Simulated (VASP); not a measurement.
Cu, 2 atoms in the cell. Symmetry: P6_3/mmc, No. 194, hexagonal system. Conventional cell: a = 2.534 Å, b = 2.534 Å, c = 4.277 Å, α = 90.00°, β = 90.00°, γ = 120.00°. Within 3.3 Å of Cu (site symmetry -6m2) lie 12 Cu at 2.53 to 2.59 Å. This isn't the form of Cu at room conditions, which is fcc. This cell differs from its parent crystal: strain +0.000 along x and y, +0.040 along z.

```yaml
Program: VASP 6.6.1
Task: single point
Functional: PBEsol
Potentials_or_basis: VASP PAW PBE potentials, release 64 (Cu)
Cutoff: 520 eV
k_mesh: 24 × 24 × 12
Occupations: gaussian, width 0.15 eV
Spin: no spin polarisation
Dipole_correction: no
Further_INCAR_settings: ALGO = Fast; EDIFF = 1e-07; NBANDS = 18
```

Potentials or basis: VASP PAW PBE potentials, release 64 (Cu).

Run with:

```sh
$ cat potpaw_PBE.64/Cu/POTCAR > POTCAR
$ mpirun -np 1 vasp_std > vasp.out
```

Hardware: 1 thread of Intel Xeon 8259CL, with other jobs on the host.

**Question.** How long does it take, and how much memory?

**Answer.** Wall time 5.3 min on 1 thread of Intel Xeon 8259CL, on a shared host, peak memory 0.22 GiB. Counts: scf iterations 15, k points 427.
